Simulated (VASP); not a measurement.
# VCrC2 (R-3m) in VASP: further runs

VCrC2 is run at these levels: PBE; tasks: single point.

Program: VASP 6.6.1. These are calculated values, not measurements. Logs are shortened: lines on timing, memory, paths and dates and some standing lists are left out, and cuts for length are marked.

## 1. The cell of the first run

It takes space group R-3m (No. 166, trigonal). Conventional cell: a = 2.921 Å, b = 2.921 Å, c = 14.218 Å, α = 90.00°, β = 90.00°, γ = 120.00°. V (site symmetry -3m) has 6 C at 2.07 Å within 2.7 Å. Within 2.7 Å of Cr (site symmetry -3m) lie 6 C at 2.05 Å. C (site symmetry 3m) has 3 Cr at 2.05 Å and 3 V at 2.07 Å within 2.7 Å.

## 2. Single point, PBE, collinear spin, ferromagnetic start

INCAR reads:

```
SYSTEM = VCrC2
  PREC = Accurate
  ENCUT = 600
  EDIFF = 1E-6
  ISMEAR = -1
  SIGMA = 0.2
  LREAL = .False.
  LASPH = .True.
  NELM = 200
  ALGO = Normal
  ISIF = 2
  LWAVE = .False.
  LCHARG = .True.
  ISPIN = 2
  MAGMOM = 0 0.74 0 0
  LORBIT = 11
  LMAXMIX = 4
  GGA = PE
  LELF = .True.
  LVHAR = .True.
  NBANDS = 28
  GGA_COMPAT = .False.
```

KPOINTS reads:

```
regular mesh
0
Gamma
  2 2 2
  0 0 0
```

POSCAR reads:

```
VCrC2
1.0
    1.4606320425      0.8432963029      4.7393853233
   -1.4606320425      0.8432963029      4.7393853233
    0.0000000000     -1.6865926058      4.7393853233
V Cr C
1 1 2
Direct
    0.0000000000      0.0000000000      0.0000000000
    0.5000000000      0.5000000000      0.5000000000
    0.7512410000      0.7512410000      0.7512410000
    0.2487590000      0.2487590000      0.2487590000
```

Potentials or basis: VASP PAW PBE potentials, release 64 (V_sv, Cr_pv, C).

Command:

```sh
$ cat potpaw_PBE.64/V_sv/POTCAR potpaw_PBE.64/Cr_pv/POTCAR potpaw_PBE.64/C/POTCAR > POTCAR
$ mpirun -np 1 vasp_std > vasp.out
```

OUTCAR:

```text
SYSTEM = VCrC2
   PREC = Accurate
   ENCUT = 600
   EDIFF = 1E-6
   ISMEAR = -1
   LREAL = .False.
   LASPH = .True.
   NELM = 200
   ISIF = 2
   ISPIN = 2
   LORBIT = 11
   GGA = PE

 ion  position               nearest neighbor table
   1  0.000  0.000  0.000-   3 2.07   4 2.07   3 2.07   3 2.07   4 2.07   4 2.07   2 2.91   2 2.91
                             2 2.91   2 2.91   2 2.91   2 2.91
   2  0.500  0.500  0.500-   4 2.05   3 2.05   4 2.05   4 2.05   3 2.05   3 2.05   1 2.91   1 2.91
                             1 2.91   1 2.91   1 2.91   1 2.91
   3  0.751  0.751  0.751-   2 2.05   2 2.05   2 2.05   1 2.07   1 2.07   1 2.07
   4  0.249  0.249  0.249-   2 2.05   2 2.05   2 2.05   1 2.07   1 2.07   1 2.07

  LATTYP: Found a trigonal (rhomboedric) cell.
 ALAT       =     5.0305434956
 COS(alpha) =     0.8313905832

  Lattice vectors:

 A1 = (   1.4606320425,   0.8432963029,   4.7393853233)
 A2 = (  -1.4606320425,   0.8432963029,   4.7393853233)
 A3 = (   0.0000000000,  -1.6865926058,   4.7393853233)

Analysis of symmetry for initial positions (statically):
=====================================================================
 Subroutine PRICEL returns:
 Original cell was already a primitive cell.

 Routine SETGRP: Setting up the symmetry group for a
 trigonal (rhombohedral) supercell.

 Subroutine GETGRP returns: Found 12 space group operations
 (whereof 12 operations were pure point group operations)
 out of a pool of 12 trial point group operations.

The static configuration has the point symmetry D_3d.

Analysis of symmetry for dynamics (positions and initial velocities):
=====================================================================
 Subroutine PRICEL returns:
 Original cell was already a primitive cell.

 Routine SETGRP: Setting up the symmetry group for a
 trigonal (rhombohedral) supercell.

 Subroutine GETGRP returns: Found 12 space group operations
 (whereof 12 operations were pure point group operations)
 out of a pool of 12 trial point group operations.

The dynamic configuration has the point symmetry D_3d.

Analysis of structural, dynamic, and magnetic symmetry:
=====================================================================
 Subroutine PRICEL returns:
 Original cell was already a primitive cell.

 Routine SETGRP: Setting up the symmetry group for a
 trigonal (rhombohedral) supercell.

 Subroutine GETGRP returns: Found 12 space group operations
 (whereof 12 operations were pure point group operations)
 out of a pool of 12 trial point group operations.

The overall configuration has the point symmetry D_3d.

 Subroutine INISYM returns: Found 12 space group operations
 (whereof 12 operations are pure point group operations),
 and found     1 'primitive' translations

----------------------------------------------------------------------------------------

                                     Primitive cell

  volume of cell :      35.0263

  direct lattice vectors                    reciprocal lattice vectors
     1.460632042  0.843296303  4.739385323     0.342317562  0.197637137  0.070332609
    -1.460632042  0.843296303  4.739385323    -0.342317562  0.197637137  0.070332609
     0.000000000 -1.686592606  4.739385323     0.000000000 -0.395274273  0.070332609

  length of vectors
     5.030543496  5.030543496  5.030543496     0.401482785  0.401482785  0.401482785

  position of ions in fractional coordinates (direct lattice)
     0.000000000  0.000000000  0.000000000
     0.500000000  0.500000000  0.500000000
     0.751241000  0.751241000  0.751241000
     0.248759000  0.248759000  0.248759000

  ion indices of the primitive-cell ions
   primitive index   ion index
                 1           1
                 2           2
                 3           3
                 4           4

----------------------------------------------------------------------------------------

 KPOINTS: regular mesh

Automatic generation of k-mesh.
 Grid dimensions read from file:
 generate k-points for:    2    2    2

 Generating k-lattice:

  Cartesian coordinates                     Fractional coordinates (reciprocal lattice)
     0.171158781  0.098818568  0.035166304     0.500000000  0.000000000  0.000000000
    -0.171158781  0.098818568  0.035166304     0.000000000  0.500000000  0.000000000
     0.000000000 -0.197637137  0.035166304     0.000000000  0.000000000  0.500000000

  Length of vectors
     0.200741393  0.200741393  0.200741393

  Shift w.r.t. Gamma in fractional coordinates (k-lattice)
     0.000000000  0.000000000  0.000000000

 Subroutine IBZKPT returns following result:
 ===========================================

 Found      4 irreducible k-points:

 Following reciprocal coordinates:
            Coordinates               Weight
  0.000000  0.000000  0.000000      1.000000
  0.500000  0.000000  0.000000      3.000000
  0.500000  0.500000  0.000000      3.000000
  0.500000  0.500000  0.500000      1.000000
   k-points           NKPTS =      4   k-points in BZ     NKDIM =      4   number of bands    NBANDS=     28
   number of dos      NEDOS =    301   number of ions     NIONS =      4
   total plane-waves  NPLWV =  64000
   dimension x,y,z NGX =    40 NGY =   40 NGZ =   40
   dimension x,y,z NGXF=    80 NGYF=   80 NGZF=   80
   ions per type =               1   1   2
   NGX,Y,Z   is equivalent  to a cutoff of  13.22, 13.22, 13.22 a.u.
   NGXF,Y,Z  is equivalent  to a cutoff of  26.44, 26.44, 26.44 a.u.
 SYSTEM =  VCrC2
   PREC   = accura    normal or accurate (medium, high low for compatibility)
   ISTART =      0    job   : 0-new  1-cont  2-samecut
   ICHARG =      2    charge: 1-file 2-atom 10-const
   ISPIN  =      2    spin polarized calculation?
   LNONCOLLINEAR =      F non collinear calculations
   LSORBIT =      F    spin-orbit coupling
   LASPH  =      T    aspherical Exc in radial PAW
   ENCUT  =  600.0 eV  44.10 Ry    6.64 a.u.  10.05 10.05 10.05*2*pi/ulx,y,z
   NELM   =    200;   NELMIN=  2; NELMDL= -5     # of ELM steps
   EDIFF  = 0.1E-05   stopping-criterion for ELM
   LREAL  =      F    real-space projection
   EDIFFG = 0.1E-04   stopping-criterion for IOM
   NSW    =      0    number of steps for IOM
   IBRION =     -1    ionic relax: 0-MD 1-quasi-New 2-CG
   NFREE  =      0    steps in history (QN), initial steepest desc. (CG)
   ISIF   =      2    stress and relaxation
   ISYM   =      2    0-nonsym 1-usesym 2-fastsym
   POTIM  = 0.5000    time-step for ionic-motion
   TEBEG  =    0.0;   TEEND  =   0.0 temperature during run
   PSTRESS=    0.0 pullay stress
   NELECT =      33.0000    total number of electrons
   NUPDOWN=      -1.0000    fix difference up-down
   EMIN   =  10.00;   EMAX   =-10.00  energy-range for DOS
   EFERMI =   0.00;   METHOD = LEGACY
   ISMEAR =    -1;   SIGMA  =   0.20  broadening in eV -4-tet -1-fermi 0-gaus
   EFERMI_NEDOS =   21; number of points for ismear=-14 and -15
   IALGO  =     38    algorithm
   IMIX   =      4    mixing-type and parameters
     AMIX     =   0.40;   BMIX     =  1.00
     AMIX_MAG =   1.60;   BMIX_MAG =  1.00
  volume/ion in A,a.u.               =       8.76        59.09
  Fermi-wavevector in a.u.,A,eV,Ry     =   1.604900  3.032822 35.044592  2.575705
  Thomas-Fermi vector in A             =   2.701332
   LORBIT       =     11    0 simple, 1 ext, 2 COOP (PROOUT), +10 PAW based schemes
   GGA     = PE    functional components
   LHFCALC =     F    Hartree Fock is set to
   AEXX    =    0.0000 exact exchange contribution
   IVDW    =     0    specifies the selected vdW correction
   LEPSILON=     F    determine dielectric tensor
   LRPA    =     F    only Hartree local field effects (RPA)
 spin polarized calculation
  energy-cutoff  :      600.00
  volume of cell :       35.03
 maximum number of plane-waves:      1168
   NGX = 21   NGY = 21   NGZ = 21

 number of electron      32.9999997 magnetization      -0.0001754

 number of electron      32.9999997 magnetization       0.0003654

 Free energy of the ion-electron system (eV)
  ---------------------------------------------------
  ext. energy  EPLUGINS =         0.00000000
  ---------------------------------------------------
  free energy    TOTEN  =       -36.23943760 eV

  energy without entropy =      -35.74385466  energy(sigma->0) =      -35.99164613

 E-fermi :  10.8821     XC(G=0): -13.5605

 val. band max:       10.5900508317   @ k =   0.5000   0.0000   0.0000
 cond. band min:      10.9514444869   @ k =   0.5000   0.5000   0.5000
 fundamental gap:      0.3613936552
 Fermi energy:        10.8820597611

 spin component 1

 k-point     1 :       0.0000    0.0000    0.0000
  band No.  band energies     occupation
      1     -54.0368      1.00000
      2     -32.7631      1.00000
      3     -32.7631      1.00000
      4     -32.6601      1.00000
      5     -27.8694      1.00000
      6     -27.7472      1.00000
[... 20 lines left out ...]
     27      19.2686      0.00000
[... 70 lines left out ...]
      5     -27.8798      1.00000
      6     -27.7473      1.00000
[... 20 lines left out ...]
     27      22.3130      0.00000
     28      22.4053      0.00000
 Fermi energy:        10.8820597611

 spin component 2

 k-point     1 :       0.0000    0.0000    0.0000
  band No.  band energies     occupation
      1     -54.0406      1.00000
      2     -32.7577      1.00000
      3     -32.7577      1.00000
      4     -32.6561      1.00000
      5     -27.8740      1.00000
      6     -27.7505      1.00000
[... 20 lines left out ...]
     27      19.2682      0.00000
[... 71 lines left out ...]
      6     -27.7507      1.00000
[... 20 lines left out ...]
     27      22.3124      0.00000
     28      22.4052      0.00000

------------------------ aborting loop because EDIFF is reached ----------------------------------------

  FORCE on cell =-STRESS in cart. coord.  units (eV):
  Direction    XX          YY          ZZ          XY          YZ          ZX
  --------------------------------------------------------------------------------------
  -------------------------------------------------------------------------------------
  Total        0.9416182      0.9416182      3.7117091      0.0000000      0.0000000      0.0000000
  in kB       43.0716152     43.0716152    169.7814462      0.0000000      0.0000000      0.0000000
  external PRESSURE =      85.3082255 kB  Pullay stress =       0.0000000 kB

 VOLUME and BASIS-vectors are now :
 -----------------------------------------------------------------------------
  energy-cutoff  :      600.00
  volume of cell :       35.03
      direct lattice vectors                 reciprocal lattice vectors
     1.460632042  0.843296303  4.739385323     0.342317562  0.197637137  0.070332609
    -1.460632042  0.843296303  4.739385323    -0.342317562  0.197637137  0.070332609
     0.000000000 -1.686592606  4.739385323     0.000000000 -0.395274273  0.070332609

 POSITION                                       TOTAL-FORCE (eV/Angst)
 -----------------------------------------------------------------------------------
      0.00000      0.00000      0.00000        -0.000000     -0.000000     -0.000000
      0.00000      0.00000      7.10908         0.000000     -0.000000     -0.000000
      0.00000      0.00000     10.68126         0.000000      0.000000      0.013078
      0.00000      0.00000      3.53689         0.000000     -0.000000     -0.013078
 -----------------------------------------------------------------------------------
    total drift:                                0.000000      0.000000      0.000000

  FREE ENERGIE OF THE ION-ELECTRON SYSTEM (eV)
  ---------------------------------------------------
  free  energy   TOTEN  =       -36.2394376030 eV

  energy  without entropy=      -35.7438546642  energy(sigma->0) =      -35.99164613

 total charge

# of ion       s       p       d       tot
------------------------------------------
    1        2.254   6.365   3.114  11.733
    2        0.325   6.493   4.270  11.088
    3        0.890   1.545   0.000   2.435
    4        0.890   1.545   0.000   2.435
--------------------------------------------------
tot          4.359  15.947   7.384  27.689

 magnetization (x)

# of ion       s       p       d       tot
------------------------------------------
    1       -0.000  -0.000  -0.004  -0.004
    2        0.000   0.000   0.005   0.005
    3       -0.000  -0.000   0.000  -0.000
    4       -0.000  -0.000   0.000  -0.000
--------------------------------------------------
tot         -0.000  -0.000   0.001   0.001
```

Run time: 43 s. Hardware: 1 thread of Intel Xeon 8481C, shared host; peak memory 0.28 GiB.

What came out:

```yaml
Free_energy: -36.2394 eV
Pressure: 8.5 GPa
Largest_force: 0.013 eV/Å
Net_moment: 0.00 μB per cell
Valence_electrons_inside_the_program's_atomic_spheres: V 11.73; Cr 11.09; C 2.44
```

Forces in eV/Å, atoms in the order of the input:
```
V    0.000  0.000  0.000
Cr   0.000  0.000  0.000
C    0.000  0.000  0.013
C    0.000  0.000 -0.013
```

Stress tensor (GPa, compression positive):
```
 4.31  0.00  0.00
 0.00  4.31  0.00
 0.00  0.00 16.98
```

Caveat: the k points lie up to 1.26 Å⁻¹ apart, too coarse for converged energies, forces and pressures; an empty level that is flat over the whole mesh can mark a ghost state of the potentials, or a narrow d or f band; the moments typed at the start vanished in this run.

## 3. Single point, PBE, collinear spin, ferromagnetic start

INCAR reads:

```
ALGO     = Normal         # electronic algorithm
EDIFF    = 1E-6           # SCF threshold, eV
ENCUT    = 600            # plane-wave cutoff, eV
GGA      = PE             # functional
GGA_COMPAT= False        
ISIF     = 2              # what is computed and relaxed
ISMEAR   = 0              # smearing method
ISPIN    = 2              # spin polarisation
LASPH    = True           # aspherical terms in the spheres
LCHARG   = False          # write CHGCAR
LMAXMIX  = 4              # l up to which the mixer works
LORBIT   = 11             # projections on sites
LREAL    = False          # projectors in reciprocal space
LWAVE    = False          # write WAVECAR
MAGMOM   = 0 0.74 0 0     # initial moments
NBANDS   = 28             # bands
NELM     = 200            # most SCF steps
PREC     = Accurate       # precision mode
SIGMA    = 0.1            # smearing width, eV
```

KPOINTS reads:

```
k-points
0
Gamma
  3 3 3
```

POSCAR is that of step 2.

Potentials or basis: VASP PAW PBE potentials, release 64 (V_sv, Cr_pv, C).

Command:

```sh
$ cat potpaw_PBE.64/V_sv/POTCAR potpaw_PBE.64/Cr_pv/POTCAR potpaw_PBE.64/C/POTCAR > POTCAR
$ mpirun -np 1 vasp_std > vasp.out
```

It took 59 s on 1 thread of Intel Xeon 8481C, shared host; peak memory 0.29 GiB.

It converged, with:

| Item | Value |
| --- | --- |
| Free energy | -37.1522 eV |
| Pressure | 0.2 GPa |
| Largest force | 0.296 eV/Å |
| Net moment | 0.00 μB per cell |
| Valence electrons inside the program's atomic spheres | V 11.77; Cr 11.11; C 2.42 |

Forces in eV/Å, atoms in the order of the input:
```
V    0.000  0.000  0.000
Cr   0.000  0.000  0.000
C    0.000  0.000  0.296
C    0.000  0.000 -0.296
```

Stress tensor (GPa, compression positive):
```
 2.28  0.00  0.00
 0.00  2.28  0.00
 0.00  0.00 -4.06
```

Levels at points of the mesh, in eV from the Fermi level:
Spin up:
```csv
k point,band 13,band 14,band 15,band 16,band 17,band 18,band 19,band 20,band 21,band 22
"(0.00, 0.00, 0.00)",-1.53,-1.53,-1.46,-0.60,-0.60,0.61,0.61,0.77,0.77,0.85
```
Spin down:
```
           k point  band 13  band 14  band 15  band 16  band 17  band 18  band 19  band 20  band 21  band 22
(0.00, 0.00, 0.00)    -1.52    -1.52    -1.46    -0.60    -0.60     0.61     0.61     0.77     0.77     0.85
```

Caveat: the k points lie up to 0.84 Å⁻¹ apart, too coarse for converged energies, forces and pressures; an empty level that is flat over the whole mesh can mark a ghost state of the potentials, or a narrow d or f band; the moments typed at the start vanished in this run.
